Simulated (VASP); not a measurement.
# Ge3P5 (Pm-3m) in VASP: a series of runs

Ge3P5 is run at these levels: PBE; tasks: single point.

Everything below comes from runs of VASP 6.6.1. Logs are shortened: lines on timing, memory, paths and dates and some standing lists are left out, and cuts for length are marked.

## Step 1: The cell of the first run

Symmetry: Pm-3m, No. 221, cubic system. Conventional cell: a = 5.153 Å, b = 5.153 Å, c = 5.153 Å, α = 90.00°, β = 90.00°, γ = 90.00°. Within 3.4 Å of Ge (site symmetry 4/mmm) lie 6 P at 2.58 Å. P (site symmetry m-3m) has 6 Ge at 2.58 Å within 3.4 Å. P (site symmetry 4/mmm) has 4 Ge at 2.58 Å and 2 P at 2.58 Å within 3.4 Å. P (site symmetry m-3m) has 6 P at 2.58 Å within 3.4 Å.

## Step 2: Single point, PBE

The input, INCAR:

```
SYSTEM = Ge3P5
PREC = Accurate
ENCUT = 520
EDIFF = 1E-6
ISMEAR = 0
SIGMA = 0.2
LREAL = .FALSE.
LASPH = .TRUE.
NELM = 80
ALGO = Normal
ISIF = 2
LWAVE = .FALSE.
LCHARG = .FALSE.
GGA = PE
NBANDS = 44
```

The input, KPOINTS:

```
Automatic mesh
0
G
  3 3 3
  0 0 0
```

The input, POSCAR:

```
Ge3P5
1.0
    5.1528681027      0.0000000000      0.0000000000
    0.0000000000      5.1528681027      0.0000000000
    0.0000000000      0.0000000000      5.1528681027
Ge P
3 5
Direct
    0.0000000000      0.5000000000      0.5000000000
    0.5000000000      0.0000000000      0.5000000000
    0.5000000000      0.5000000000      0.0000000000
    0.5000000000      0.5000000000      0.5000000000
    0.5000000000      0.0000000000      0.0000000000
    0.0000000000      0.0000000000      0.0000000000
    0.0000000000      0.5000000000      0.0000000000
    0.0000000000      0.0000000000      0.5000000000
```

Potentials or basis: VASP PAW PBE potentials, release 64 (Ge_d, P).

Command:

```sh
$ cat potpaw_PBE.64/Ge_d/POTCAR potpaw_PBE.64/P/POTCAR > POTCAR
$ mpirun -np 1 vasp_std > vasp.out
```

OUTCAR:

```text
SYSTEM = Ge3P5
   PREC = Accurate
   ENCUT = 520
   EDIFF = 1E-6
   ISMEAR = 0
   LREAL = .FALSE.
   LASPH = .TRUE.
   NELM = 80
   ISIF = 2
   GGA = PE

 ion  position               nearest neighbor table
   1  0.000  0.500  0.500-   4 2.58   7 2.58   8 2.58   7 2.58   8 2.58   4 2.58
   2  0.500  0.000  0.500-   4 2.58   5 2.58   8 2.58   5 2.58   4 2.58   8 2.58
   3  0.500  0.500  0.000-   4 2.58   5 2.58   7 2.58   4 2.58   5 2.58   7 2.58
   4  0.500  0.500  0.500-   1 2.58   2 2.58   3 2.58   3 2.58   2 2.58   1 2.58
   5  0.500  0.000  0.000-   2 2.58   3 2.58   6 2.58   2 2.58   3 2.58   6 2.58
   6  0.000  0.000  0.000-   5 2.58   7 2.58   8 2.58   8 2.58   7 2.58   5 2.58
   7  0.000  0.500  0.000-   1 2.58   3 2.58   6 2.58   1 2.58   6 2.58   3 2.58
   8  0.000  0.000  0.500-   1 2.58   2 2.58   6 2.58   6 2.58   1 2.58   2 2.58

  LATTYP: Found a simple cubic cell.
 ALAT       =     5.1528681027

  Lattice vectors:

 A1 = (   5.1528681027,   0.0000000000,   0.0000000000)
 A2 = (   0.0000000000,   5.1528681027,   0.0000000000)
 A3 = (   0.0000000000,   0.0000000000,   5.1528681027)

Analysis of symmetry for initial positions (statically):
=====================================================================
 Subroutine PRICEL returns:
 Original cell was already a primitive cell.

 Routine SETGRP: Setting up the symmetry group for a
 simple cubic supercell.

 Subroutine GETGRP returns: Found 48 space group operations
 (whereof 48 operations were pure point group operations)
 out of a pool of 48 trial point group operations.

The static configuration has the point symmetry O_h .

Analysis of symmetry for dynamics (positions and initial velocities):
=====================================================================
 Subroutine PRICEL returns:
 Original cell was already a primitive cell.

 Routine SETGRP: Setting up the symmetry group for a
 simple cubic supercell.

 Subroutine GETGRP returns: Found 48 space group operations
 (whereof 48 operations were pure point group operations)
 out of a pool of 48 trial point group operations.

The dynamic configuration has the point symmetry O_h .

 Subroutine INISYM returns: Found 48 space group operations
 (whereof 48 operations are pure point group operations),
 and found     1 'primitive' translations

----------------------------------------------------------------------------------------

                                     Primitive cell

  volume of cell :     136.8192

  direct lattice vectors                    reciprocal lattice vectors
     5.152868103  0.000000000  0.000000000     0.194066679  0.000000000  0.000000000
     0.000000000  5.152868103  0.000000000     0.000000000  0.194066679  0.000000000
     0.000000000  0.000000000  5.152868103     0.000000000  0.000000000  0.194066679

  length of vectors
     5.152868103  5.152868103  5.152868103     0.194066679  0.194066679  0.194066679

  position of ions in fractional coordinates (direct lattice)
     0.000000000  0.500000000  0.500000000
     0.500000000  0.000000000  0.500000000
     0.500000000  0.500000000  0.000000000
     0.500000000  0.500000000  0.500000000
     0.500000000  0.000000000  0.000000000
     0.000000000  0.000000000  0.000000000
     0.000000000  0.500000000  0.000000000
     0.000000000  0.000000000  0.500000000

  ion indices of the primitive-cell ions
   primitive index   ion index
                 1           1
                 2           2
                 3           3
                 4           4
                 5           5
                 6           6
                 7           7
                 8           8

----------------------------------------------------------------------------------------

 KPOINTS: Automatic mesh

Automatic generation of k-mesh.
 Grid dimensions read from file:
 generate k-points for:    3    3    3

 Generating k-lattice:

  Cartesian coordinates                     Fractional coordinates (reciprocal lattice)
     0.064688893  0.000000000  0.000000000     0.333333333  0.000000000  0.000000000
     0.000000000  0.064688893  0.000000000     0.000000000  0.333333333  0.000000000
     0.000000000  0.000000000  0.064688893     0.000000000  0.000000000  0.333333333

  Length of vectors
     0.064688893  0.064688893  0.064688893

  Shift w.r.t. Gamma in fractional coordinates (k-lattice)
     0.000000000  0.000000000  0.000000000

 Subroutine IBZKPT returns following result:
 ===========================================

 Found      4 irreducible k-points:

 Following reciprocal coordinates:
            Coordinates               Weight
  0.000000  0.000000  0.000000      1.000000
  0.333333  0.000000  0.000000      6.000000
  0.333333  0.333333  0.000000     12.000000
  0.333333  0.333333  0.333333      8.000000
   k-points           NKPTS =      4   k-points in BZ     NKDIM =      4   number of bands    NBANDS=     44
   number of dos      NEDOS =    301   number of ions     NIONS =      8
   total plane-waves  NPLWV =  64000
   dimension x,y,z NGX =    40 NGY =   40 NGZ =   40
   dimension x,y,z NGXF=    80 NGYF=   80 NGZF=   80
   ions per type =               3   5
   NGX,Y,Z   is equivalent  to a cutoff of  12.91, 12.91, 12.91 a.u.
   NGXF,Y,Z  is equivalent  to a cutoff of  25.81, 25.81, 25.81 a.u.
 SYSTEM =  Ge3P5
   PREC   = accura    normal or accurate (medium, high low for compatibility)
   ISTART =      0    job   : 0-new  1-cont  2-samecut
   ICHARG =      2    charge: 1-file 2-atom 10-const
   ISPIN  =      1    spin polarized calculation?
   LNONCOLLINEAR =      F non collinear calculations
   LSORBIT =      F    spin-orbit coupling
   LASPH  =      T    aspherical Exc in radial PAW
   ENCUT  =  520.0 eV  38.22 Ry    6.18 a.u.   9.58  9.58  9.58*2*pi/ulx,y,z
   NELM   =     80;   NELMIN=  2; NELMDL= -5     # of ELM steps
   EDIFF  = 0.1E-05   stopping-criterion for ELM
   LREAL  =      F    real-space projection
[... 7 lines left out ...]
   TEBEG  =    0.0;   TEEND  =   0.0 temperature during run
   PSTRESS=    0.0 pullay stress
   NELECT =      67.0000    total number of electrons
   NUPDOWN=      -1.0000    fix difference up-down
   EMIN   =  10.00;   EMAX   =-10.00  energy-range for DOS
   EFERMI =   0.00;   METHOD = LEGACY
   ISMEAR =     0;   SIGMA  =   0.20  broadening in eV -4-tet -1-fermi 0-gaus
   EFERMI_NEDOS =   21; number of points for ismear=-14 and -15
   IALGO  =     38    algorithm
   IMIX   =      4    mixing-type and parameters
     AMIX     =   0.40;   BMIX     =  1.00
     AMIX_MAG =   1.60;   BMIX_MAG =  1.00
  volume/ion in A,a.u.               =      17.10       115.41
  Fermi-wavevector in a.u.,A,eV,Ry     =   1.290379  2.438463 22.654773  1.665079
  Thomas-Fermi vector in A             =   2.422214
   LORBIT       =      0    0 simple, 1 ext, 2 COOP (PROOUT), +10 PAW based schemes
   GGA     = PE    functional components
   LHFCALC =     F    Hartree Fock is set to
   AEXX    =    0.0000 exact exchange contribution
   IVDW    =     0    specifies the selected vdW correction
   LEPSILON=     F    determine dielectric tensor
   LRPA    =     F    only Hartree local field effects (RPA)
 non-spin polarized calculation
 Gauss-broadening in eV      SIGMA  =   0.20
  energy-cutoff  :      520.00
  volume of cell :      136.82
 maximum number of plane-waves:      3743
 NGX is ok and might be reduce to    40

 number of electron      67.0000021 magnetization

 Free energy of the ion-electron system (eV)
  ---------------------------------------------------
  ext. energy  EPLUGINS =         0.00000000
  ---------------------------------------------------
  free energy    TOTEN  =       -39.52715651 eV

  energy without entropy =      -39.44686094  energy(sigma->0) =      -39.48700873

 E-fermi :   7.1483     XC(G=0): -10.9793

 val. band max:        7.0655253950   @ k =   0.3333   0.3333   0.0000
 cond. band min:       7.3170963072   @ k =   0.3333   0.3333   0.0000
 fundamental gap:      0.2515709121
 Fermi energy:         7.1483482978

 k-point     1 :       0.0000    0.0000    0.0000
  band No.  band energies     occupation
      1     -17.0682      2.00000
      2     -17.0628      2.00000
      3     -17.0628      2.00000
      4     -17.0405      2.00000
      5     -17.0400      2.00000
      6     -17.0400      2.00000
[... 36 lines left out ...]
     43      13.2886      0.00000
     44      13.2886      0.00000

 k-point     2 :       0.3333    0.0000    0.0000
  band No.  band energies     occupation
      1     -17.0632      2.00000
      2     -17.0602      2.00000
      3     -17.0577      2.00000
      4     -17.0449      2.00000
      5     -17.0444      2.00000
      6     -17.0398      2.00000
[... 36 lines left out ...]
     43      12.8890      0.00000
     44      12.8890      0.00000

 k-point     3 :       0.3333    0.3333    0.0000
  band No.  band energies     occupation
      1     -17.0583      2.00000
      2     -17.0578      2.00000
      3     -17.0552      2.00000
      4     -17.0480      2.00000
      5     -17.0456      2.00000
      6     -17.0433      2.00000
[... 36 lines left out ...]
     43      12.7235      0.00000
     44      12.9817      0.00000

 k-point     4 :       0.3333    0.3333    0.3333
  band No.  band energies     occupation
      1     -17.0564      2.00000
      2     -17.0564      2.00000
      3     -17.0530      2.00000
      4     -17.0509      2.00000
      5     -17.0461      2.00000
      6     -17.0461      2.00000
[... 36 lines left out ...]
     43      11.5441      0.00000
     44      11.5442      0.00000

------------------------ aborting loop because EDIFF is reached ----------------------------------------

  FORCE on cell =-STRESS in cart. coord.  units (eV):
  Direction    XX          YY          ZZ          XY          YZ          ZX
  --------------------------------------------------------------------------------------
  -------------------------------------------------------------------------------------
  Total       -0.3040673     -0.3040673     -0.3040673     -0.0000000      0.0000000     -0.0000000
  in kB       -3.5606827     -3.5606827     -3.5606827     -0.0000000      0.0000000     -0.0000000
  external PRESSURE =      -3.5606827 kB  Pullay stress =       0.0000000 kB

 VOLUME and BASIS-vectors are now :
 -----------------------------------------------------------------------------
  energy-cutoff  :      520.00
  volume of cell :      136.82
      direct lattice vectors                 reciprocal lattice vectors
     5.152868103  0.000000000  0.000000000     0.194066679  0.000000000  0.000000000
     0.000000000  5.152868103  0.000000000     0.000000000  0.194066679  0.000000000
     0.000000000  0.000000000  5.152868103     0.000000000  0.000000000  0.194066679

 POSITION                                       TOTAL-FORCE (eV/Angst)
 -----------------------------------------------------------------------------------
      0.00000      2.57643      2.57643         0.000000      0.000000      0.000000
      2.57643      0.00000      2.57643         0.000000      0.000000      0.000000
      2.57643      2.57643      0.00000         0.000000      0.000000      0.000000
      2.57643      2.57643      2.57643         0.000000      0.000000      0.000000
      2.57643      0.00000      0.00000         0.000000      0.000000      0.000000
      0.00000      0.00000      0.00000         0.000000      0.000000      0.000000
      0.00000      2.57643      0.00000         0.000000      0.000000      0.000000
      0.00000      0.00000      2.57643         0.000000      0.000000      0.000000
 -----------------------------------------------------------------------------------
    total drift:                               -0.000000      0.000000     -0.000000

  FREE ENERGIE OF THE ION-ELECTRON SYSTEM (eV)
  ---------------------------------------------------
  free  energy   TOTEN  =       -39.5271565107 eV

  energy  without entropy=      -39.4468609411  energy(sigma->0) =      -39.48700873
```

Wall time 15 s (1 thread of Intel Xeon 6975P-C (Granite Rapids), shared host); peak memory 0.22 GiB.

What came out:

```
Free energy            : -39.5272 eV
Pressure               : -0.4 GPa
Band gap on the k mesh : zero (an odd number of electrons rules out a gap without spin polarisation)
```

Levels at points of the mesh, in eV from the Fermi level:
| k point | band 32 | band 33 | band 34 | band 35 | band 36 | band 37 |
| --- | --- | --- | --- | --- | --- | --- |
| (0.00, 0.00, 0.00) | -1.12 | -0.87 | -0.87 | -0.87 | 2.58 | 2.58 |

Caveat: the k points lie up to 0.41 Å⁻¹ apart, too coarse for converged energies and pressures of a metal; an odd number of electrons without spin polarisation forces a metal; a magnetic or distorted state may lie lower.

(Part 1 of 2 ends here.)

The gap in the log of VASP goes by the Fermi energy; the results here count the filled bands.